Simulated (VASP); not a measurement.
Write the native input for VASP 6.6.1 that does the following.

- Task: single point
- Functional: PBE
- Potentials or basis: VASP PAW PBE potentials, release 64 (Pb_d)
- Cutoff: 520 eV
- k mesh: 12 × 12 × 1
- Occupations: fermi-dirac, width 0.08 eV
- Spin: no spin polarisation
- Dipole correction: yes
- Further INCAR settings: ALGO = Normal; EDIFF = 1e-06; NBANDS = 43

The structure of Pb lies in POSCAR:

```
Pb
1.0
    3.5630884189      0.0000000000      0.0000000000
   -1.7815442094      3.0857250867      0.0000000000
    0.0000000000      0.0000000000     27.6370000000
Pb
5
Direct
    0.8333333333      0.1666666667      0.2958165965
    0.1666666667      0.8333333333      0.3943969012
    0.5000000000      0.5000000000      0.5000000014
    0.8333333333      0.1666666667      0.6056030995
    0.1666666667      0.8333333333      0.7041834014
```

One way to write it, as run:

INCAR

```
PREC = Accurate
ENCUT = 520
EDIFF = 1E-6
ISMEAR = -1
SIGMA = 0.08
LREAL = False
LASPH = True
NELM = 100
ALGO = Normal
ISIF = 2
LWAVE = False
LCHARG = False
LDIPOL = True
IDIPOL = 3
DIPOL = 0.5 0.5 0.500
GGA = PE
NBANDS = 43
```

KPOINTS

```
regular mesh
0
Gamma
  12 12 1
```

Potentials or basis: VASP PAW PBE potentials, release 64 (Pb_d).

The run is started by

```sh
$ cat potpaw_PBE.64/Pb_d/POTCAR > POTCAR
$ mpirun -np 1 vasp_std > vasp.out
```

It gave:

```
Largest force          : 0.007 eV/Å
Band gap on the k mesh : zero (bands 35 and 36 overlap by 4.88 eV)
```

Caveat: spin-orbit coupling is left out, which moves the levels of the heavy elements.

It took 8.9 min on 1 thread of AMD EPYC 7R13 Processor (Zen 3) (shared host), peak memory 0.46 GiB.
